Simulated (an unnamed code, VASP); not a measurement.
## Two plane-wave programs on SnS2

POSCAR

```
SnS2
1.0
    3.6607548065      0.0000000000      0.0000000000
   -1.8303774033      3.1703066595      0.0000000000
    0.0000000000      0.0000000000      5.9021630483
Sn S
1 2
Direct
    0.0000000000      0.0000000000      0.0000000000
    0.3333333333      0.6666666667      0.2478387914
    0.6666666667      0.3333333333      0.7521612086
```

Contents of INCAR.step1:

```
PREC = Accurate
ENCUT = 400
EDIFF = 1E-5
ISMEAR = 0
SIGMA = 0.01
LREAL = False
LASPH = True
NELM = 120
ALGO = Normal
ISIF = 2
LWAVE = True
NBANDS = 20
GGA = PE
GGA_COMPAT = False
KPAR = 4
```

File INCAR.step2:

```
PREC = Accurate
ENCUT = 400
EDIFF = 1E-6
ISMEAR = 0
SIGMA = 0.01
LREAL = False
LASPH = True
NELM = 120
ALGO = Normal
ISIF = 2
LWAVE = False
LCHARG = True
GGA = PE
LHFCALC = True
HFSCREEN = 0.2079
PRECFOCK = Normal
LVHAR = True
NBANDS = 20
ISTART = 1
GGA_COMPAT = False
KPAR = 4
```

Contents of KPOINTS:

```
regular mesh
0
Gamma
  6 6 4
```

Input for the unnamed code:

```yaml
crystal:
  lattice:
    - [3.6607548065, 0.0, 0.0]
    - [-1.8303774033, 3.1703066595, 0.0]
    - [0.0, 0.0, 5.9021630483]
  atoms:
    - { symbol: Sn, position: [0.0, 0.0, 0.0] }
    - { symbol: S, position: [0.3333333333, 0.6666666667, 0.2478387914] }
    - { symbol: S, position: [0.6666666667, 0.3333333333, 0.7521612086] }
kpoints:
  mp_grid: { grid: [6, 6, 4] }
  band_path:
    path:
      - [0.0, 0.0, 0.0]
      - [0.5, 0.0, 0.0]
      - [0.3333333333, 0.3333333333, 0.0]
      - [0.0, 0.0, 0.5]
      - [0.5, 0.0, 0.5]
      - [0.3333333333, 0.3333333333, 0.5]
      - [0.0, -0.5, 0.25]
      - [-0.104167, 0.052083, 0.0]
      - [0.0, 0.458333, 0.320312]
    npoints: 1
hamiltonian:
  xc: hse06
scf:
  occupations: { method: fixed }
  n_extra_bands: 4
output:
  forces: true
  stress: true
  eigenvalues: true
```

Change from the starting cell: uniaxial_z strain -1.0%.

Alike in both runs: task single point; functional HSE06; k mesh 6 × 6 × 4; no spin polarisation.

```csv
,VASP,unnamed code
version,VASP 6.6.1,unnamed code
potentials or method,"VASP PAW PBE potentials, release 64 (Sn_d, S)","plane waves, PAW"
plane-wave cutoff (eV),400,420
occupations,"gaussian, width 0.01 eV",fixed
valence electrons in the cell,26,26
```

The unnamed code gave:

```
gap on the k mesh at the Fermi level (eV)                     : 2.33
pressure (GPa)                                                : 0.1
traceless stress, the component that is largest in VASP (GPa) : 0.14
rms of the force components (eV/Å)                            : 0.124
```

Which values does VASP return?

gap on the k mesh at the Fermi level (eV): 2.34; pressure (GPa): -0.1; traceless stress, the component that is largest in VASP (GPa): 0.16; rms of the force components (eV/Å): 0.129.

Atom by atom the forces differ by 0.005 eV/Å (rms over components). The unnamed code's warnings: stress exchange threshold loose, stress scf threshold loose.

Cost of the runs:

- unnamed code: 52 s of wall time on 1 NVIDIA H100 GPU, with 2 threads of an AMD EPYC 7R13 (Zen 3).

Each time is that of a single run on a host shared with other jobs, which can slow it. A time includes anything else that the run computed. The unnamed code was a development build.
